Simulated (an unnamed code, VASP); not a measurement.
# Co in VASP and in the unnamed code

INCAR

```
SYSTEM = Co
  ALGO = Normal
  EDIFF = 1E-6
  ENCUT = 600
  GGA = PE
  GGA_COMPAT = .FALSE.
  ISIF = 2
  ISMEAR = 0
  ISYM = -1
  LASPH = .TRUE.
  LCHARG = .FALSE.
  LMAXMIX = 4
  LNONCOLLINEAR = .TRUE.
  LORBIT = 11
  LREAL = .FALSE.
  LWAVE = .FALSE.
  MAGMOM = 0.461 -0.807 -1.047 -0.914 0.46 0.628
  NBANDS = 30
  NELM = 200
  PREC = Accurate
  SIGMA = 0.05
```

Contents of KPOINTS:

```
k-points
0
G
  2 2 2
  0 0 0
```

File POSCAR:

```
Co
1.0
    2.9274000000      0.0000000000      0.0000000000
    0.0000000000      2.9274000000      0.0000000000
    0.0000000000      0.0000000000      2.9274000000
Co
2
Direct
    0.0000000000      0.0000000000      0.0000000000
    0.5000000000      0.5000000000      0.5000000000
```

Input for the unnamed code:

```yaml
crystal:
  atoms:
    - { position: [0, 0, 0], spin: 1.4, spin_axis: [0.329, -0.576, -0.748], symbol: Co }
    - { position: [0.5, 0.5, 0.5], spin: 1.2, spin_axis: [-0.761, 0.383, 0.523], symbol: Co }
  lattice:
    - [2.9274, 0, 0]
    - [0, 2.9274, 0]
    - [0, 0, 2.9274]
  symmetry: { detect: false }
hamiltonian:
  pseudopotentials: { kind: paw }
  xc: pbe
kpoints:
  mp_grid: { grid: [2, 2, 2] }
magnetization:
  noncollinear: true
scf:
  occupations: { method: gaussian, width: "0.05 eV" }
```

Alike in both runs: task single point; functional PBE; k mesh 2 × 2 × 2; non-collinear spin.

```csv
,VASP,unnamed code
version,VASP 6.6.1,unnamed-code development build ahead of 0.2.0
potentials or method,"VASP PAW PBE potentials, release 64 (Co), cutoff 600 eV","PAW (an earlier, plane waves, scalar-relativistic"
occupations,"gaussian, width 0.05 eV",gaussian
```

```csv
,VASP,unnamed code,unnamed code less VASP
net moment per atom (μB),0.85,0.68,-0.171
size of the moment on the site where the two differ most (μB),1.64,1.39,-0.251
```

The net moments are unlike, so the other rows may belong to different states. Site moments also hang on the region over which each program counts them.

The k mesh is coarse, so the values compare programs but aren't converged.
